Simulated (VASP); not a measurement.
Set up this calculation in VASP 6.6.1, as the native input.

| Property | Result |
| --- | --- |
| Task | single point |
| Functional | PBE |
| Potentials or basis | VASP PAW PBE potentials, release 64 (Hf_pv, O) |
| Cutoff | 600 eV |
| k mesh | 4 × 4 × 4 |
| Occupations | gaussian, width 0.01 eV |
| Spin | no spin polarisation |
| Dipole correction | no |
| Further INCAR settings | ALGO = Normal; EDIFF = 1e-06; NBANDS = 18 |

The structure of HfO2 lies in POSCAR:

```
HfO2
1.0
    0.0000000000      2.5291823190      2.5291823190
    2.5291823190      0.0000000000      2.5291823190
    2.5291823190      2.5291823190      0.0000000000
Hf O
1 2
Direct
    0.0000000000      0.0000000000      0.0000000000
    0.2500000000      0.2500000000      0.2500000000
    0.7500000000      0.7500000000      0.7500000000
```

These files were run (other wordings do the same):

INCAR

```
SYSTEM = HfO2
PREC = Accurate
ENCUT = 600
EDIFF = 1E-6
ISMEAR = 0
SIGMA = 0.01
LREAL = .FALSE.
LASPH = .TRUE.
NELM = 120
ALGO = Normal
ISIF = 2
LWAVE = .FALSE.
LCHARG = .FALSE.
GGA = PE
NBANDS = 18
GGA_COMPAT = .FALSE.
```

KPOINTS

```
regular mesh
0
G
  4 4 4
  0 0 0
```

Potentials or basis: VASP PAW PBE potentials, release 64 (Hf_pv, O).

Command:

```bash
$ cat potpaw_PBE.64/Hf_pv/POTCAR potpaw_PBE.64/O/POTCAR > POTCAR
$ mpirun -np 1 vasp_std > vasp.out
```

Results of the run:

```
Pressure               : 1.9 GPa
Band gap on the k mesh : 3.82 eV, direct
```

Caveat: the k points lie up to 0.54 Å⁻¹ apart; spin-orbit coupling is left out, which moves the levels of the heavy elements.

Wall time 5.1 s on 1 thread of Intel(R) Xeon(R) 6975P-C (Granite Rapids), on a shared host, peak memory 0.17 GiB.
